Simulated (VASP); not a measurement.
Wanted: the native input for a VASP 6.6.1 run.

```
Task                   : single point
Functional             : LDA
Potentials or basis    : VASP PAW LDA potentials, release 64 (Rh_pv)
Cutoff                 : 500 eV
k mesh                 : 18 × 18 × 18
Occupations            : gaussian, width 0.1 eV
Spin                   : no spin polarisation
Dipole correction      : no
Further INCAR settings : ALGO = Normal; EDIFF = 1e-06; NBANDS = 14
```

The structure of Rh lies in POSCAR:

```
Rh
1.0
    0.0000000000      1.8770649721      1.8770649721
    1.8770649721      0.0000000000      1.8770649721
    1.8770649721      1.8770649721      0.0000000000
Rh
1
Direct
    0.0000000000      0.0000000000      0.0000000000
```

One way to write it, as run:

INCAR

```
PREC = Accurate ; ENCUT = 500
EDIFF = 1E-6 ; ISMEAR = 0
SIGMA = 0.1 ; LREAL = F
LASPH = T ; NELM = 120
ALGO = Normal ; ISIF = 2
LWAVE = F ; LCHARG = T
GGA = CA ; LELF = T
LVHAR = T ; NBANDS = 14
GGA_COMPAT = F
```

KPOINTS

```
Automatic mesh
0
Gamma
  18 18 18
```

Potentials or basis: VASP PAW LDA potentials, release 64 (Rh_pv).

Run with:

```console
$ cat potpaw_LDA.64/Rh_pv/POTCAR > POTCAR
$ mpirun -np 1 vasp_std > vasp.out
```

It gave:

- Pressure: 0.9 GPa
- Band gap on the k mesh: zero (an odd number of electrons rules out a gap without spin polarisation)

Wall time 24 s on 1 thread of Intel Xeon 8481C, with other jobs on the host, peak memory 0.14 GiB.
